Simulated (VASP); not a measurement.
# GaN in VASP: single point with PBE

Aim: the single point of GaN with PBE.

Everything below comes from runs of VASP 6.6.1. Logs are shortened: lines on timing, memory, paths and dates and some standing lists are left out, and cuts for length are marked.

## (1) The cell of the first run

The cell holds a slab with vacuum, 8 atoms: a = 3.217 Å, b = 4.549 Å, c = 18.825 Å, α = 90.00°, β = 90.00°, γ = 90.00°.

## (2) Single point, PBE

File INCAR:

```
SYSTEM = GaN
  PREC = Accurate
  ENCUT = 520
  EDIFF = 1E-6
  ISMEAR = 0
  SIGMA = 0.03
  LREAL = .False.
  LASPH = .True.
  NELM = 120
  ALGO = Normal
  ISIF = 2
  LWAVE = .False.
  LCHARG = .True.
  LDIPOL = .True.
  IDIPOL = 3
  DIPOL = 0.5 0.5 0.500
  GGA = PE
  LELF = .True.
  LVHAR = .True.
  LVACPOTAV = .True.
  NBANDS = 46
  GGA_COMPAT = .False.
  NELMDL = -8
```

File KPOINTS:

```
Automatic mesh
0
Gamma
  8 6 1
  0 0 0
```

File POSCAR:

```
GaN
1.0
    3.2165054341      0.0000000000      0.0000000000
    0.0000000000      4.5488256303      0.0000000000
    0.0000000000      0.0000000000     18.8247877185
Ga N
4 4
Direct
    0.0000000000      0.0361709976      0.3835968507
    0.5000000000      0.4921189330      0.4533523451
    0.0000000000     -0.0078810256      0.5466476714
    0.5000000000      0.5361710261      0.6164031577
    0.5000000000      0.2359524126      0.3701945087
    0.0000000000      0.7357575484      0.4568402604
    0.5000000000      0.2357575927      0.5431596945
    0.0000000000      0.7359525152      0.6298055114
```

Potentials or basis: VASP PAW PBE potentials, release 64 (Ga_d, N).

Started as:

```sh
$ cat potpaw_PBE.64/Ga_d/POTCAR potpaw_PBE.64/N/POTCAR > POTCAR
$ mpirun -np 1 vasp_std > vasp.out
```

OUTCAR:

```text
SYSTEM = GaN
   PREC = Accurate
   ENCUT = 520
   EDIFF = 1E-6
   ISMEAR = 0
   LREAL = .False.
   LASPH = .True.
   NELM = 120
   ISIF = 2
   GGA = PE
   NELMDL = -8

 ion  position               nearest neighbor table
   1  0.000  0.036  0.384-   5 1.86   5 1.86   6 1.94
   2  0.500  0.492  0.453-   5 1.95   6 1.95   6 1.95   7 2.05
   3  0.000  0.992  0.547-   8 1.95   7 1.95   7 1.95   6 2.05
   4  0.500  0.536  0.616-   8 1.86   8 1.86   7 1.94
   5  0.500  0.236  0.370-   1 1.86   1 1.86   2 1.95
   6  0.000  0.736  0.457-   1 1.94   2 1.95   2 1.95   3 2.05
   7  0.500  0.236  0.543-   4 1.94   3 1.95   3 1.95   2 2.05
   8  0.000  0.736  0.630-   4 1.86   4 1.86   3 1.95

  LATTYP: Found a simple orthorhombic cell.
 ALAT       =     3.2165054341
 B/A-ratio  =     1.4142135692
 C/A-ratio  =     5.8525589663

  Lattice vectors:

 A1 = (   3.2165054341,   0.0000000000,   0.0000000000)
 A2 = (   0.0000000000,   4.5488256303,   0.0000000000)
 A3 = (   0.0000000000,   0.0000000000,  18.8247877185)

Analysis of symmetry for initial positions (statically):
=====================================================================
 Subroutine PRICEL returns:
 Original cell was already a primitive cell.

 Routine SETGRP: Setting up the symmetry group for a
 simple orthorhombic supercell.

 Subroutine GETGRP returns: Found  4 space group operations
 (whereof  2 operations were pure point group operations)
 out of a pool of  8 trial point group operations.

The static configuration has the point symmetry C_1h.
 The point group associated with its full space group is C_2v.

Analysis of symmetry for dynamics (positions and initial velocities):
=====================================================================
 Subroutine PRICEL returns:
 Original cell was already a primitive cell.

 Routine SETGRP: Setting up the symmetry group for a
 simple orthorhombic supercell.

 Subroutine GETGRP returns: Found  4 space group operations
 (whereof  2 operations were pure point group operations)
 out of a pool of  8 trial point group operations.

The dynamic configuration has the point symmetry C_1h.
 The point group associated with its full space group is C_2v.

 Subroutine INISYM returns: Found  4 space group operations
 (whereof  2 operations are pure point group operations),
 and found     1 'primitive' translations

----------------------------------------------------------------------------------------

                                     Primitive cell

  volume of cell :     275.4315

  direct lattice vectors                    reciprocal lattice vectors
     3.216505434  0.000000000  0.000000000     0.310896412  0.000000000  0.000000000
     0.000000000  4.548825630  0.000000000     0.000000000  0.219836960  0.000000000
     0.000000000  0.000000000 18.824787719     0.000000000  0.000000000  0.053121449

  length of vectors
     3.216505434  4.548825630 18.824787719     0.310896412  0.219836960  0.053121449

  position of ions in fractional coordinates (direct lattice)
     0.000000000  0.036170998  0.383596851
     0.500000000  0.492118933  0.453352345
     0.000000000  0.992118974  0.546647671
     0.500000000  0.536171026  0.616403158
     0.500000000  0.235952413  0.370194509
     0.000000000  0.735757548  0.456840260
     0.500000000  0.235757593  0.543159694
     0.000000000  0.735952515  0.629805511

  ion indices of the primitive-cell ions
   primitive index   ion index
                 1           1
                 2           2
                 3           3
                 4           4
                 5           5
                 6           6
                 7           7
                 8           8

----------------------------------------------------------------------------------------

 KPOINTS: Automatic mesh

Automatic generation of k-mesh.
 Grid dimensions read from file:
 generate k-points for:    8    6    1

 Generating k-lattice:

  Cartesian coordinates                     Fractional coordinates (reciprocal lattice)
     0.038862052  0.000000000  0.000000000     0.125000000  0.000000000  0.000000000
     0.000000000  0.036639493  0.000000000     0.000000000  0.166666667  0.000000000
     0.000000000  0.000000000  0.053121449     0.000000000  0.000000000  1.000000000

  Length of vectors
     0.038862052  0.036639493  0.053121449

  Shift w.r.t. Gamma in fractional coordinates (k-lattice)
     0.000000000  0.000000000  0.000000000

 Subroutine IBZKPT returns following result:
 ===========================================

 Found     20 irreducible k-points:

 Following reciprocal coordinates:
            Coordinates               Weight
  0.000000  0.000000  0.000000      1.000000
  0.125000  0.000000  0.000000      2.000000
  0.250000  0.000000  0.000000      2.000000
  0.375000  0.000000  0.000000      2.000000
  0.500000  0.000000  0.000000      1.000000
  0.000000  0.166667  0.000000      2.000000
[... 12 lines left out ...]
  0.375000  0.500000  0.000000      2.000000
  0.500000  0.500000  0.000000      1.000000
   k-points           NKPTS =     20   k-points in BZ     NKDIM =     20   number of bands    NBANDS=     46
   number of dos      NEDOS =    301   number of ions     NIONS =      8
   total plane-waves  NPLWV = 120960
   dimension x,y,z NGX =    24 NGY =   36 NGZ =  140
   dimension x,y,z NGXF=    48 NGYF=   72 NGZF=  280
   ions per type =               4   4
   NGX,Y,Z   is equivalent  to a cutoff of  12.40, 13.16, 12.36 a.u.
   NGXF,Y,Z  is equivalent  to a cutoff of  24.81, 26.31, 24.73 a.u.
 SYSTEM =  GaN
   PREC   = accura    normal or accurate (medium, high low for compatibility)
   ISTART =      0    job   : 0-new  1-cont  2-samecut
   ICHARG =      2    charge: 1-file 2-atom 10-const
   ISPIN  =      1    spin polarized calculation?
   LNONCOLLINEAR =      F non collinear calculations
   LSORBIT =      F    spin-orbit coupling
   LASPH  =      T    aspherical Exc in radial PAW
   ENCUT  =  520.0 eV  38.22 Ry    6.18 a.u.   5.98  8.46 35.00*2*pi/ulx,y,z
   NELM   =    120;   NELMIN=  2; NELMDL= -8     # of ELM steps
   EDIFF  = 0.1E-05   stopping-criterion for ELM
   LREAL  =      F    real-space projection
   EDIFFG = 0.1E-04   stopping-criterion for IOM
   NSW    =      0    number of steps for IOM
   IBRION =     -1    ionic relax: 0-MD 1-quasi-New 2-CG
   NFREE  =      0    steps in history (QN), initial steepest desc. (CG)
   ISIF   =      2    stress and relaxation
   ISYM   =      2    0-nonsym 1-usesym 2-fastsym
   POTIM  = 0.5000    time-step for ionic-motion
   TEBEG  =    0.0;   TEEND  =   0.0 temperature during run
   PSTRESS=    0.0 pullay stress
   NELECT =      72.0000    total number of electrons
   NUPDOWN=      -1.0000    fix difference up-down
   EMIN   =  10.00;   EMAX   =-10.00  energy-range for DOS
   EFERMI =   0.00;   METHOD = LEGACY
   ISMEAR =     0;   SIGMA  =   0.03  broadening in eV -4-tet -1-fermi 0-gaus
   EFERMI_NEDOS =   21; number of points for ismear=-14 and -15
   IALGO  =     38    algorithm
   IMIX   =      4    mixing-type and parameters
     AMIX     =   0.40;   BMIX     =  1.00
     AMIX_MAG =   1.60;   BMIX_MAG =  1.00
  volume/ion in A,a.u.               =      34.43       232.34
  Fermi-wavevector in a.u.,A,eV,Ry     =   1.046762  1.978093 14.908037  1.095710
  Thomas-Fermi vector in A             =   2.181613
   LORBIT       =      0    0 simple, 1 ext, 2 COOP (PROOUT), +10 PAW based schemes
   GGA     = PE    functional components
   LHFCALC =     F    Hartree Fock is set to
   AEXX    =    0.0000 exact exchange contribution
   IVDW    =     0    specifies the selected vdW correction
   LEPSILON=     F    determine dielectric tensor
   LRPA    =     F    only Hartree local field effects (RPA)
 non-spin polarized calculation
 Gauss-broadening in eV      SIGMA  =   0.03
  energy-cutoff  :      520.00
  volume of cell :      275.43
 maximum number of plane-waves:      7464
 NGX is ok and might be reduce to    24
   NGX = 11   NGY = 17   NGZ = 71

 dipolmoment           0.000000      0.000000     -0.000000 electrons x Angstroem

 number of electron      72.0000002 magnetization

 dipolmoment           0.000000      0.000000      0.000003 electrons x Angstroem

 Free energy of the ion-electron system (eV)
  ---------------------------------------------------
  ext. energy  EPLUGINS =         0.00000000
  ---------------------------------------------------
  free energy    TOTEN  =       -45.54937653 eV

  energy without entropy =      -45.54937653  energy(sigma->0) =      -45.54937653

 E-fermi :  -1.9521     XC(G=0):  -4.7118

 val. band max:       -2.0991888362   @ k =   0.0000   0.3333   0.0000
 cond. band min:      -0.5735468762   @ k =   0.0000   0.0000   0.0000
 fundamental gap:      1.5256419601
 Fermi energy:        -1.9521282711

 k-point     1 :       0.0000    0.0000    0.0000
  band No.  band energies     occupation
      1     -17.6786      2.00000
      2     -17.2359      2.00000
      3     -16.9725      2.00000
      4     -16.9497      2.00000
      5     -15.7695      2.00000
      6     -15.7553      2.00000
[... 38 lines left out ...]
     45       4.9411      0.00000
     46       6.0409      0.00000

 k-point     2 :       0.1250    0.0000    0.0000
  band No.  band energies     occupation
      1     -17.5814      2.00000
      2     -17.1780      2.00000
      3     -16.9420      2.00000
      4     -16.9345      2.00000
      5     -15.7870      2.00000
      6     -15.7812      2.00000
[... 38 lines left out ...]
     45       5.1871      0.00000
     46       5.7523      0.00000

 k-point     3 :       0.2500    0.0000    0.0000
  band No.  band energies     occupation
      1     -17.3536      2.00000
      2     -17.0659      2.00000
      3     -16.8951      2.00000
      4     -16.8789      2.00000
      5     -15.7973      2.00000
      6     -15.7922      2.00000
[... 822 lines left out ...]
     45       6.5239      0.00000
     46       6.5240      0.00000

 k-point    20 :       0.5000    0.5000    0.0000
  band No.  band energies     occupation
      1     -17.0414      2.00000
      2     -17.0414      2.00000
      3     -16.8226      2.00000
      4     -16.8225      2.00000
      5     -15.7743      2.00000
      6     -15.7742      2.00000
[... 38 lines left out ...]
     45       6.9020      0.00000
     46       6.9020      0.00000

------------------------ aborting loop because EDIFF is reached ----------------------------------------

  FORCE on cell =-STRESS in cart. coord.  units (eV):
  Direction    XX          YY          ZZ          XY          YZ          ZX
  --------------------------------------------------------------------------------------
  -------------------------------------------------------------------------------------
  Total        1.3619427      0.7787276      0.0229473      0.0000000      0.0000000      0.0000000
  in kB        7.9223815      4.5298359      0.1334838      0.0000000      0.0000000      0.0000000
  external PRESSURE =       4.1952337 kB  Pullay stress =       0.0000000 kB

 VOLUME and BASIS-vectors are now :
 -----------------------------------------------------------------------------
  energy-cutoff  :      520.00
  volume of cell :      275.43
      direct lattice vectors                 reciprocal lattice vectors
     3.216505434  0.000000000  0.000000000     0.310896412  0.000000000  0.000000000
     0.000000000  4.548825630  0.000000000     0.000000000  0.219836960  0.000000000
     0.000000000  0.000000000 18.824787719     0.000000000  0.000000000  0.053121449

 POSITION                                       TOTAL-FORCE (eV/Angst)
 -----------------------------------------------------------------------------------
      0.00000      0.16454      7.22113         0.000000      0.019489     -0.009564
      1.60825      2.23856      8.53426         0.000000      0.002971     -0.006072
      0.00000      4.51298     10.29053         0.000000      0.002971      0.006072
      1.60825      2.43895     11.60366         0.000000      0.019489      0.009564
      1.60825      1.07331      6.96883         0.000000     -0.017226     -0.002996
      0.00000      3.34683      8.59992         0.000000     -0.005234     -0.006719
      1.60825      1.07242     10.22487         0.000000     -0.005234      0.006719
      0.00000      3.34772     11.85596         0.000000     -0.017226      0.002996
 -----------------------------------------------------------------------------------
    total drift:                                0.000000      0.000070      0.000895

  FREE ENERGIE OF THE ION-ELECTRON SYSTEM (eV)
  ---------------------------------------------------
  free  energy   TOTEN  =       -45.5493765316 eV

  energy  without entropy=      -45.5493765316  energy(sigma->0) =      -45.54937653

 vacuum level on the upper side and lower side of the slab         3.683         3.683
```

It took 5.1 min on 1 thread of Oxide Virtual Turin-like, shared host; peak memory 0.41 GiB.

Results:

| Quantity | Value |
| --- | --- |
| Free energy | -45.5494 eV |
| Largest force | 0.022 eV/Å |
| Band gap on the k mesh | 1.53 eV (least direct gap 1.71 eV) |

Forces on the atoms (eV/Å):
```
Ga   0.000  0.019 -0.010
Ga   0.000  0.003 -0.006
Ga   0.000  0.003  0.006
Ga   0.000  0.019  0.010
N    0.000 -0.017 -0.003
N    0.000 -0.005 -0.007
N    0.000 -0.005  0.007
N    0.000 -0.017  0.003
```
